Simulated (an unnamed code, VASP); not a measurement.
## One calculation of Pt, two programs

The input INCAR:

```
  ALGO = Fast
  EDIFF = 1E-6
  ENCUT = 520
  ISIF = 2
  ISMEAR = 0
  LASPH = True
  LCHARG = False
  LREAL = False
  LWAVE = False
  NBANDS = 11
  NELM = 80
  PREC = Accurate
  SIGMA = 0.15
```

Contents of KPOINTS:

```
k-points
0
Gamma
  20 20 20
```

Contents of POSCAR:

```
Pt
1.0
   -0.2920150933      1.8007597418      1.8007597418
    1.8007597418     -0.2920150933      1.8007597418
    1.8007597418      1.8007597418     -0.2920150933
Pt
1
Direct
    0.0000000000      0.0000000000      0.0000000000
```

Input for the unnamed code:

```yaml
crystal:
  lattice:
    - [-0.2920150933, 1.8007597418, 1.8007597418]
    - [1.8007597418, -0.2920150933, 1.8007597418]
    - [1.8007597418, 1.8007597418, -0.2920150933]
  atoms:
    - { symbol: Pt, position: [0.0, 0.0, 0.0] }
basis:
  ecutwfc: 420
kpoints:
  mp_grid: { grid: [20, 20, 20] }
hamiltonian:
  xc: lda
  pseudopotentials: { kind: paw, paw: { folder: soft_1 } }
scf:
  occupations: { method: gaussian, width: 0.15 }
output:
  forces: true
  stress: true
  eigenvalues: true
```

Change from the starting cell: equal engineering shear yz, xz and xy -0.1500, equal normal strain along x, y and z +0.0000.

Alike in both runs: task single point; functional LDA; k mesh 20 × 20 × 20; occupations gaussian, width 0.15 eV; no spin polarisation.

```csv
,VASP,unnamed code
version,VASP 6.6.1,unnamed code
potentials or method,"VASP PAW LDA potentials, release 64 (Pt), cutoff 520 eV","scalar-relativistic, plane waves, PAW"
valence electrons in the cell,10,18
```

|  | VASP | unnamed code | unnamed code less VASP |
| --- | --- | --- | --- |
| gap on the k mesh at the Fermi level (eV) | none | none | - |
| pressure (GPa) | 22.9 | 21.9 | -0.97 |
| traceless stress, the component that is largest in VASP (GPa) | 14.11 | 13.95 | -0.153 |

LDA's correlation is that of Perdew and Zunger in VASP and of Perdew and Wang (1992) in the unnamed code. A gap of «none» marks a metal or a gap that the smearing closes. VASP's potentials hold 10 valence electrons a cell and the unnamed code's 18, so a difference there can come from the potentials and not from the codes.

Spin-orbit coupling is off throughout.

Cost of the runs:

- unnamed code: 4 s of wall time on 1 thread of an Intel Xeon 6975P-C (Granite Rapids), started by `dft run input.yaml --threads 1 --pin off --max-ram 2048MiB --backend cpu --events-out ev --progress --plain --runs-dir out`.

Each run was timed once on a shared host, so it is rough. A run may also have computed things that aren't shown. The unnamed code was a development build.
